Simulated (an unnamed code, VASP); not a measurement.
Two plane-wave programs on NiO

File INCAR:

```
SYSTEM = NiO
PREC = Accurate ; ENCUT = 520
EDIFF = 1E-7 ; ISMEAR = 0
SIGMA = 0.05 ; LREAL = .FALSE.
LASPH = .TRUE. ; NELM = 150
ALGO = Normal ; ISIF = 2
LWAVE = .FALSE. ; LCHARG = .FALSE.
ISPIN = 2 ; MAGMOM = 2 -2 0 0
LORBIT = 11 ; LMAXMIX = 4
LDAU = .TRUE. ; LDAUTYPE = 2
LDAUL = 2 -1 ; LDAUU = 5.5 0
LDAUJ = 0 0 ; LDAUPRINT = 1
GGA = PS ; NBANDS = 28
```

File KPOINTS:

```
Automatic mesh
0
G
  9 9 9
  0 0 0
```

Contents of POSCAR:

```
NiO
1.0
    0.0000000000      2.0913095100      2.0913095100
    2.0913095100      0.0000000000      2.0913095100
    4.1826190200      4.1826190200      0.0000000000
Ni O
2 2
Direct
    0.0000000000      0.0000000000      0.0000000000
    0.0000000000      0.0000000000      0.5000000000
    0.5000000000      0.5000000000      0.2500000000
    0.5000000000      0.5000000000      0.7500000000
```

Input for the unnamed code:

```yaml
crystal:
  lattice:
    - [0.0, 2.09130951, 2.09130951]
    - [2.09130951, 0.0, 2.09130951]
    - [4.18261902, 4.18261902, 0.0]
  atoms:
    - { symbol: Ni, position: [0.0, 0.0, 0.0], spin: 2.0 }
    - { symbol: O, position: [0.5, 0.5, 0.25] }
    - { symbol: Ni, position: [0.0, 0.0, 0.5], spin: -2.0 }
    - { symbol: O, position: [0.5, 0.5, 0.75] }
basis:
  ecutwfc: 420
  ecutrho_ratio: 4
kpoints:
  mp_grid: { grid: [9, 9, 9] }
hamiltonian:
  xc: pbesol
  hubbard:
    sites: [{ site: 0, l: d, u_eff: 5.5 }, { site: 2, l: d, u_eff: 5.5 }]
scf:
  occupations: { method: gaussian, width: 0.05 }
  lower_state_search: "off"
  max_iter: 150
output:
  forces: true
  stress: true
  eigenvalues: true
  populations: true
  hubbard: { sites: [{ site: 0, l: d }, { site: 2, l: d }] }
magnetization:
  spin_polarized: true
```

Alike in both runs: task single point; functional PBEsol; k mesh 9 × 9 × 9; occupations gaussian, width 0.05 eV; collinear spin; Hubbard terms Ni d U = 5.5 eV.

|  | VASP | unnamed code |
| --- | --- | --- |
| version | VASP 6.6.1 | unnamed code |
| potentials or method | VASP PAW PBE potentials, release 64 (Ni, O) | scalar-relativistic, plane waves, PAW |
| plane-wave cutoff (eV) | 520 | 420 |
| valence electrons in the cell | 32 | 48 |

|  | VASP | unnamed code | unnamed code less VASP |
| --- | --- | --- | --- |
| gap on the k mesh at the Fermi level (eV) | 3.16 | 3.00 | -0.156 |
| least direct gap on the mesh (eV) | 3.58 | 3.48 | -0.100 |
| pressure (GPa) | -9.8 | -1.2 | +8.59 |
| net moment per atom (μB) | 0.00 | 0.00 | 0.000 |
| size of the moment on the site where the two differ most (μB) | 1.70 | 1.63 | -0.065 |

VASP's potentials were made for PBE, not for PBEsol. Site moments also hang on the region over which each program counts them. The programs project onto different local orbitals, so the same U acts differently, and such runs can settle in different states. VASP's potentials hold 32 valence electrons a cell and the unnamed code's 48, so a difference there can come from the potentials and not from the codes.

How long it took:

|  | unnamed code | VASP |
| --- | --- | --- |
| wall time | 6.1 s | not given |
| run on | 2 threads | 1 core |
| processor | Arm Neoverse V2 | Intel Xeon 6975P-C (Granite Rapids) |
| launch command | `dft run input.yaml --threads 2 --pin off --max-ram 3072MiB --backend cpu --events-out ev --progress --plain --runs-dir out` | `mpirun -np 1 vasp_std > vasp.out` |

Each run was timed once on a shared host, so it is rough. A time includes anything else that the run computed. The unnamed code was a development build. These times show the scale of the cost.
